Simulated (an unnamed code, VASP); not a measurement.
Two plane-wave programs on Al2O3

```
Al O
1.0
     3.01748    0.00000    0.00000
    -1.50874    2.61322    0.00000
     0.00000    0.00000    7.57464
Al O
2 3
Cartesian
  0.0000 0.0000 5.4693
  0.0000 0.0000 2.1054
  0.0000 0.0000 3.7873
  1.5087 0.8711 6.0638
  0.0000 1.7421 1.5108
```

Alike in both runs: task relaxation of cell and atoms; functional PBEsol; k mesh 10 × 10 × 4; occupations fermi-dirac, width 0.05 eV; no spin polarisation.

|  | VASP | unnamed code |
| --- | --- | --- |
| version | VASP 6.6.1 | unnamed code |
| potentials or method | VASP PAW PBE potentials, release 64 (Al, O) | unnamed-code PAW |
| plane-wave cutoff (eV) | 600 | 420 |
| valence electrons in the cell | 24 | 24 |

VASP gave:

| Quantity | Value |
| --- | --- |
| gap on the k mesh at the Fermi level, each at its own relaxed structure (eV) | 2.34 |
| relaxed volume (Å³/atom) | 11.91 |
| relaxed length of the cell vector where the two differ most in proportion (Å) | 7.698 |

**Question.** What did the unnamed code give for the same quantities?

**Answer.** gap on the k mesh at the Fermi level, each at its own relaxed structure (eV): 2.40; relaxed volume (Å³/atom): 12.33; relaxed length of the cell vector where the two differ most in proportion (Å): 7.972.

VASP's potentials were made for PBE, not for PBEsol.

Noted on the unnamed code's run: the plane-wave basis is chosen anew once the cell has moved, so the energies of steps on either side of that aren't comparable.

Cost of the runs:

|  | VASP | unnamed code |
| --- | --- | --- |
| wall time | not given | 32 s |
| run on | 1 core | 1 thread |
| processor | AMD EPYC 9R45 (Zen 5) | Intel Xeon at 2.3 GHz |
| launch command | `mpirun -np 1 vasp_std > vasp.out` | `dft run input.yaml --threads 1 --pin off --max-ram 3584MiB --backend cpu --events-out ev --progress --plain --runs-dir out` |

Each run was timed once on a shared host, so it is rough. The unnamed code's time covers its whole relaxation, of 16 steps. The unnamed code was a development build.
